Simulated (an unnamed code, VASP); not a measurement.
## Two plane-wave programs on LiSi2Ni6

```
Li Si Ni
1.0
     3.97794    0.00000    0.00000
    -1.98897    3.44500    0.00000
     0.00000    0.00000    7.40279
Li Si Ni
1 2 6
Direct
  0.00000 0.00000 0.00000
  0.00000 0.00000 0.32688
  0.00000 0.00000 0.67312
  0.33333 0.66667 0.17157
  0.33333 0.66667 0.50000
  0.33333 0.66667 0.82843
  0.66667 0.33333 0.17157
  0.66667 0.33333 0.50000
  0.66667 0.33333 0.82843
```

Alike in both runs: functional PBE; k mesh 6 × 6 × 4; occupations gaussian, width 0.1 eV; no spin polarisation.

The unnamed code relaxed the structure, and its values are those at the end. VASP's run is a single point on that final structure, the one shown.

|  | VASP | unnamed code |
| --- | --- | --- |
| version | VASP 6.6.1 | unnamed code |
| potentials or method | VASP PAW PBE potentials, release 64 (Li_sv, Si, Ni) | scalar-relativistic, plane waves, PAW |
| plane-wave cutoff (eV) | 520 | 420 |
| valence electrons in the cell | 71 | 119 |

|  | VASP | unnamed code | unnamed code less VASP |
| --- | --- | --- | --- |
| gap on the k mesh at the Fermi level (eV) | none | none | - |
| rms of the force components (eV/Å) | 0.009 | 0.004 | -0.0045 |

A gap of «none» marks a metal or a gap that the smearing closes. VASP's potentials hold 71 valence electrons a cell and the unnamed code's 119, so a difference there can come from the potentials and not from the codes.

Noted on VASP's run: the cutoff is under 1.25 times that of the potentials, so the pressure is a little rough.

Time and hardware:

|  | unnamed code | VASP |
| --- | --- | --- |
| wall time | 7.7 s | not given |
| run on | 4 threads | 1 core |
| processor | Intel Xeon at 2.7 GHz | virtual AMD Turin |
| launch command | `dft run input.yaml --threads 4 --pin off --max-ram 8192MiB --backend cpu --events-out ev --progress --plain --runs-dir out` | `mpirun -np 1 vasp_std > vasp.out` |

Each run was timed once on a shared host, so it is rough. The unnamed code's time covers its whole relaxation, of 3 steps. The unnamed code was a development build. These times show the scale of the cost.
